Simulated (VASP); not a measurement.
# Zn (Immm) in VASP: notebook

Runs on Zn. Level: PBEsol. Tasks: single point.

Everything below comes from runs of VASP 6.6.1. Logs are shortened: lines on timing, memory, paths and dates and some standing lists are left out, and cuts for length are marked.

**1. The cell of the first run**

Symmetry: Immm, No. 71, orthorhombic system. The conventional cell has a = 2.999 Å, b = 3.030 Å, c = 3.060 Å, α = 90.00°, β = 90.00°, γ = 90.00°. Within 3.5 Å of Zn (site symmetry mmm) lie 14 Zn at 2.62 to 3.06 Å.

**2. Single point, PBEsol (normal strain along x -0.0200, normal strain along z -0.0100)**

Contents of INCAR:

```
  PREC = Accurate
  ENCUT = 520
  EDIFF = 1E-6
  ISMEAR = 0
  SIGMA = 0.15
  LREAL = False
  LASPH = True
  NELM = 60
  ALGO = Fast
  ISIF = 2
  LWAVE = False
  LCHARG = False
  GGA = PS
  NBANDS = 12
```

Contents of KPOINTS:

```
regular mesh
0
Gamma
  20 20 20
```

Contents of POSCAR:

```
Zn
1.0
   -1.4994730113      1.5300745013      1.5147737563
    1.4994730113     -1.5300745013      1.5147737563
    1.4994730113      1.5300745013     -1.5147737563
Zn
1
Direct
    0.0000000000      0.0000000000      0.0000000000
```

Potentials or basis: VASP PAW PBE potentials, release 64 (Zn).

On the command line:

```console
$ cat potpaw_PBE.64/Zn/POTCAR > POTCAR
$ mpirun -np 1 vasp_std > vasp.out
```

OUTCAR:

```text
PREC = Accurate
   ENCUT = 520
   EDIFF = 1E-6
   ISMEAR = 0
   LREAL = False
   LASPH = True
   NELM = 60
   ISIF = 2
   GGA = PS

 ion  position               nearest neighbor table
   1  0.000  0.000  0.000-

  LATTYP: Found a body centered orthorhombic cell.
 ALAT       =     2.9989460226
 B/A-ratio  =     1.0102040816
 C/A-ratio  =     1.0204081632

  Lattice vectors:

 A1 = (  -1.4994730113,  -1.5300745013,   1.5147737563)
 A2 = (   1.4994730113,  -1.5300745013,  -1.5147737563)
 A3 = (   1.4994730113,   1.5300745013,   1.5147737563)

Analysis of symmetry for initial positions (statically):
=====================================================================
 Subroutine PRICEL returns:
 Original cell was already a primitive cell.

 Routine SETGRP: Setting up the symmetry group for a
 body centered orthorhombic supercell.

 Subroutine GETGRP returns: Found  8 space group operations
 (whereof  8 operations were pure point group operations)
 out of a pool of  8 trial point group operations.

The static configuration has the point symmetry D_2h.

Analysis of symmetry for dynamics (positions and initial velocities):
=====================================================================
 Subroutine PRICEL returns:
 Original cell was already a primitive cell.

 Routine SETGRP: Setting up the symmetry group for a
 body centered orthorhombic supercell.

 Subroutine GETGRP returns: Found  8 space group operations
 (whereof  8 operations were pure point group operations)
 out of a pool of  8 trial point group operations.

The dynamic configuration has the point symmetry D_2h.

 Subroutine INISYM returns: Found  8 space group operations
 (whereof  8 operations are pure point group operations),
 and found     1 'primitive' translations

----------------------------------------------------------------------------------------

                                     Primitive cell

  volume of cell :      13.9014

  direct lattice vectors                    reciprocal lattice vectors
    -1.499473011  1.530074501  1.514773756     0.000000000  0.326781473  0.330082296
     1.499473011 -1.530074501  1.514773756     0.333450483  0.000000000  0.330082296
     1.499473011  1.530074501 -1.514773756     0.333450483  0.326781473  0.000000000

  length of vectors
[... 86 lines left out ...]
   ISIF   =      2    stress and relaxation
   ISYM   =      2    0-nonsym 1-usesym 2-fastsym
   POTIM  = 0.5000    time-step for ionic-motion
   TEBEG  =    0.0;   TEEND  =   0.0 temperature during run
   PSTRESS=    0.0 pullay stress
   NELECT =      12.0000    total number of electrons
   NUPDOWN=      -1.0000    fix difference up-down
   EMIN   =  10.00;   EMAX   =-10.00  energy-range for DOS
   EFERMI =   0.00;   METHOD = LEGACY
   ISMEAR =     0;   SIGMA  =   0.15  broadening in eV -4-tet -1-fermi 0-gaus
   EFERMI_NEDOS =   21; number of points for ismear=-14 and -15
   IALGO  =     68    algorithm
   IMIX   =      4    mixing-type and parameters
     AMIX     =   0.40;   BMIX     =  1.00
     AMIX_MAG =   1.60;   BMIX_MAG =  1.00
  volume/ion in A,a.u.               =      13.90        93.81
  Fermi-wavevector in a.u.,A,eV,Ry     =   1.558771  2.945650 33.058977  2.429766
  Thomas-Fermi vector in A             =   2.662227
   LORBIT       =      0    0 simple, 1 ext, 2 COOP (PROOUT), +10 PAW based schemes
   GGA     = PS    functional components
   LHFCALC =     F    Hartree Fock is set to
   AEXX    =    0.0000 exact exchange contribution
   IVDW    =     0    specifies the selected vdW correction
   LEPSILON=     F    determine dielectric tensor
   LRPA    =     F    only Hartree local field effects (RPA)
 non-spin polarized calculation
 RMM-DIIS sequential band-by-band and
 Gauss-broadening in eV      SIGMA  =   0.15
  energy-cutoff  :      520.00
  volume of cell :       13.90
 maximum number of plane-waves:       387
   NGX =  9   NGY =  9   NGZ =  9

 number of electron      11.9999980 magnetization

 Free energy of the ion-electron system (eV)
  ---------------------------------------------------
  ext. energy  EPLUGINS =         0.00000000
  ---------------------------------------------------
  free energy    TOTEN  =        -1.49188761 eV

  energy without entropy =       -1.48899091  energy(sigma->0) =       -1.49043926

 E-fermi :   3.8158     XC(G=0): -12.1950

 val. band max:        3.8145479565   @ k =   0.3000   0.3500   0.0000
 cond. band min:       3.8273607602   @ k =  -0.4000  -0.4000   0.0500
 fundamental gap:      0.0128128038
 Fermi energy:         3.8158479006

 k-point     1 :       0.0000    0.0000    0.0000
  band No.  band energies     occupation
      1      -7.5308      2.00000
      2      -4.3579      2.00000
      3      -4.3350      2.00000
      4      -4.3134      2.00000
      5      -3.7498      2.00000
      6      -3.7151      2.00000
      7      24.2670      0.00000
      8      24.3537      0.00000
      9      24.6008      0.00000
     10      25.2087      0.00000
     11      25.4798      0.00000
     12      25.6059      0.00000
[... 331 lines left out ...]
 k-point    24 :      -0.4000    0.0500    0.0000
  band No.  band energies     occupation
      1      -5.1235      2.00000
      2      -4.6230      2.00000
      3      -3.8128      2.00000
      4      -3.7258      2.00000
      5      -3.5397      2.00000
      6      -2.0719      2.00000
      7       6.6350      0.00000
      8      16.0189      0.00000
      9      17.4466      0.00000
     10      21.2195      0.00000
     11      22.9469      0.00000
     12      29.4033      0.00000

 [... further k-points ...]

------------------------ aborting loop because EDIFF is reached ----------------------------------------

  FORCE on cell =-STRESS in cart. coord.  units (eV):
  Direction    XX          YY          ZZ          XY          YZ          ZX
  --------------------------------------------------------------------------------------
  -------------------------------------------------------------------------------------
  Total        0.2203036      0.3046998      0.2579604      0.0000000      0.0000000     -0.0000000
  in kB       25.3906127     35.1175134     29.7306635      0.0000000      0.0000000     -0.0000000
  external PRESSURE =      30.0795965 kB  Pullay stress =       0.0000000 kB

 VOLUME and BASIS-vectors are now :
 -----------------------------------------------------------------------------
  energy-cutoff  :      520.00
  volume of cell :       13.90
      direct lattice vectors                 reciprocal lattice vectors
    -1.499473011  1.530074501  1.514773756     0.000000000  0.326781473  0.330082296
     1.499473011 -1.530074501  1.514773756     0.333450483  0.000000000  0.330082296
     1.499473011  1.530074501 -1.514773756     0.333450483  0.326781473  0.000000000

 POSITION                                       TOTAL-FORCE (eV/Angst)
 -----------------------------------------------------------------------------------
      0.00000      0.00000      0.00000         0.000000      0.000000      0.000000
 -----------------------------------------------------------------------------------
    total drift:                                0.000000     -0.000000      0.000000

  FREE ENERGIE OF THE ION-ELECTRON SYSTEM (eV)
  ---------------------------------------------------
  free  energy   TOTEN  =        -1.4918876124 eV

  energy  without entropy=       -1.4889909081  energy(sigma->0) =       -1.49043926
```

OSZICAR:

```text
N       E                     dE             d eps       ncg     rms          rms(c)
DAV:   1     0.412240336756E+02    0.41224E+02   -0.65503E+03 29360   0.162E+03
DAV:   2    -0.493921194350E+00   -0.41718E+02   -0.39036E+02 29044   0.214E+02
DAV:   3    -0.165336710991E+01   -0.11594E+01   -0.11574E+01 32084   0.355E+01
DAV:   4    -0.165568618041E+01   -0.23191E-02   -0.23190E-02 30652   0.152E+00
DAV:   5    -0.165568764416E+01   -0.14637E-05   -0.14639E-05 31416   0.375E-02    0.360E+00
RMM:   6    -0.150410684028E+01    0.15158E+00   -0.34996E-01 34475   0.798E+00    0.264E+00
RMM:   7    -0.149633589957E+01    0.77709E-02   -0.11276E-02 35639   0.161E+00    0.130E+00
RMM:   8    -0.149195575520E+01    0.43801E-02   -0.18573E-03 34194   0.379E-01    0.768E-02
RMM:   9    -0.149189817221E+01    0.57583E-04   -0.51283E-04 36561   0.350E-01    0.658E-02
RMM:  10    -0.149188752644E+01    0.10646E-04   -0.29361E-05 36061   0.615E-02    0.559E-03
RMM:  11    -0.149188761243E+01   -0.85997E-07   -0.25185E-06 27738   0.164E-02
   1 F= -.14918876E+01 E0= -.14904393E+01  d E =-.289670E-02
```

stdout:

```text
POSCAR found type information on POSCAR Zn
 POSCAR found :  1 types and       1 ions
 scaLAPACK will be used
 -----------------------------------------------------------------------------
|                                                                             |
|                                                                             |
|     You enforced a specific xc type in the INCAR file but a different       |
|     I HOPE YOU KNOW WHAT YOU ARE DOING!                                     |
|                                                                             |
 -----------------------------------------------------------------------------

 LDA part: xc-table for (Slater+PW92), standard interpolation
 POSCAR, INCAR and KPOINTS ok, starting setup
 FFT: planning ... GRIDC
 FFT: planning ... GRID_SOFT
 FFT: planning ... GRID
 WAVECAR not read
 entering main loop
WARNING in EDDRMM: call to ZHEGV failed, returncode =   8  4     10
WARNING in EDDRMM: call to ZHEGV failed, returncode =   8  4     11
WARNING in EDDRMM: call to ZHEGV failed, returncode =   8  4     12
WARNING in EDDRMM: call to ZHEGV failed, returncode =   6  3      8
WARNING in EDDRMM: call to ZHEGV failed, returncode =   8  4     10
```

It took 1.9 min on 1 thread of Intel Xeon Platinum 8259CL at 2.50GHz (Skylake/Cascade Lake), shared host; peak memory 0.28 GiB.

What came out:

```yaml
Free_energy: -1.4919 eV
Pressure: 3.0 GPa
Band_gap_on_the_k_mesh: zero (bands 6 and 7 overlap by 4.92 eV)
```

Caveat: the cell differs from its parent crystal (normal strain along x -0.0200, normal strain along z -0.0100); the cell stands under pressure; the PAW data sets were made with another functional, which shifts forces and pressure a little.

**3. Single point, PBEsol (normal strain along x -0.0400, normal strain along z +0.0100)**

Contents of INCAR:

```
PREC = Accurate ; ENCUT = 520
EDIFF = 1E-7 ; ISMEAR = 0
SIGMA = 0.15 ; LREAL = False
LASPH = True ; NELM = 100
ALGO = Fast ; ISIF = 2
LWAVE = False ; LCHARG = False
GGA = PS ; NBANDS = 12
```

Contents of KPOINTS:

```
Automatic mesh
0
Gamma
  20 20 20
```

Contents of POSCAR:

```
Zn
1.0
   -1.4688715212      1.5300745013      1.5453752463
    1.4688715212     -1.5300745013      1.5453752463
    1.4688715212      1.5300745013     -1.5453752463
Zn
1
Direct
    0.0000000000      0.0000000000      0.0000000000
```

Potentials or basis: VASP PAW PBE potentials, release 64 (Zn).

On the command line:

```console
$ cat potpaw_PBE.64/Zn/POTCAR > POTCAR
$ mpirun -np 1 vasp_std > vasp.out
```

Run time: 2.1 min. Hardware: 1 thread of Intel Xeon Platinum 8259CL at 2.50GHz (Skylake/Cascade Lake), shared host; peak memory 0.29 GiB.

Results (log left out):

```yaml
Free_energy: -1.4943 eV
Pressure: 3.1 GPa
Band_gap_on_the_k_mesh: zero (bands 6 and 7 overlap by 4.81 eV)
```

Stress tensor (GPa, compression positive):
```
1.40 0.00 0.00
0.00 3.75 0.00
0.00 0.00 4.13
```

Levels at points of the mesh, in eV from the Fermi level:
```
           k point  band 2  band 3  band 4  band 5  band 6  band 7  band 8  band 9  band 10  band 11
(0.00, 0.00, 0.00)   -8.20   -8.11   -8.09   -7.58   -7.49   20.00   20.02   21.19    21.58    21.90
(0.50, 0.00, 0.00)   -8.42   -7.63   -7.52   -7.14   -3.38   -1.21   12.84   14.15    16.83    18.68
(0.00, 0.50, 0.00)   -8.53   -7.57   -7.44   -7.13   -3.13   -0.76   11.84   13.04    15.86    17.74
(0.50, 0.50, 0.00)   -8.56   -7.54   -7.44   -7.12   -3.07   -0.66   11.60   12.78    15.63    17.51
(0.50, 0.50, 0.50)   -8.83   -7.23   -7.23   -7.21    3.61    3.93    5.30    8.00     8.55     9.90
```

Caveat: the cell differs from its parent crystal (normal strain along x -0.0400, normal strain along z +0.0100); the cell stands under pressure; the PAW data sets were made with another functional, which shifts forces and pressure a little.

The gap in the log of VASP goes by the Fermi energy; the results here count the filled bands.